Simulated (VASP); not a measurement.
A run of VASP 6.6.1 is set up as follows.

Contents of INCAR:

```
PREC = Accurate
ENCUT = 600
EDIFF = 1E-8
ISMEAR = -1
SIGMA = 0.1
LREAL = F
LASPH = T
NELM = 120
ALGO = Normal
ISIF = 3
LWAVE = F
LCHARG = F
GGA = PS
IBRION = 6
NFREE = 2
POTIM = 0.015
NSW = 1
GGA_COMPAT = F
```

The input KPOINTS:

```
Automatic mesh
0
Gamma
  16 16 16
```

POSCAR

```
YN
1.0
    0.0000000000      2.3975916749      2.3975916749
    2.3975916749      0.0000000000      2.3975916749
    2.3975916749      2.3975916749      0.0000000000
Y N
1 1
Direct
    0.0000000000      0.0000000000      0.0000000000
    0.5000000000      0.5000000000      0.5000000000
```

Potentials or basis: VASP PAW PBE potentials, release 64 (Y_sv, N).

Command:

```console
$ cat potpaw_PBE.64/Y_sv/POTCAR potpaw_PBE.64/N/POTCAR > POTCAR
$ mpirun -np 1 vasp_std > vasp.out
```

Q: What does it give for the elastic constants C11, C12, C44?

A: 412, 92, 127 GPa.

Q: What does it give for the Voigt bulk modulus?

A: 199 GPa.

Q: Estimate the highest phonon frequency at Γ.

A: 220 cm⁻¹.

Clamped-ion elastic tensor (GPa):
```
412  92  92   0   0   0
 92 412  92   0   0   0
 92  92 412   0   0   0
  0   0   0 127   0   0
  0   0   0   0 127   0
  0   0   0   0   0 127
```

Note on the elastic constants: the cell is under a pressure of 6.7 GPa, the mean of the first three numbers on the first "in kB" line of OUTCAR. By convention, VASP's IBRION = 6 tables give the curvature of the energy in logarithmic strain, while the moduli and stability follow from the slopes of stress against strain. In a stressed cell the two differ by the pressure in the nine constants of the upper-left block (C11, C12, …, C33). So 6.7 GPa was added to those nine, and the others, such as C44, are unchanged. That makes C11 412 GPa in place of 406, and the Voigt bulk modulus 199 GPa in place of 192.

Caveat: the cell is under stress, which shifts elastic constants; the PAW data sets were made with another functional, which shifts forces and pressure a little.

The PBEsol elastic-constant run behind this (2 atoms in its input) took 56 min (wall time) on one MPI rank of AMD EPYC 7R43 (Zen 3). The host was shared with other jobs, which can slow a run.
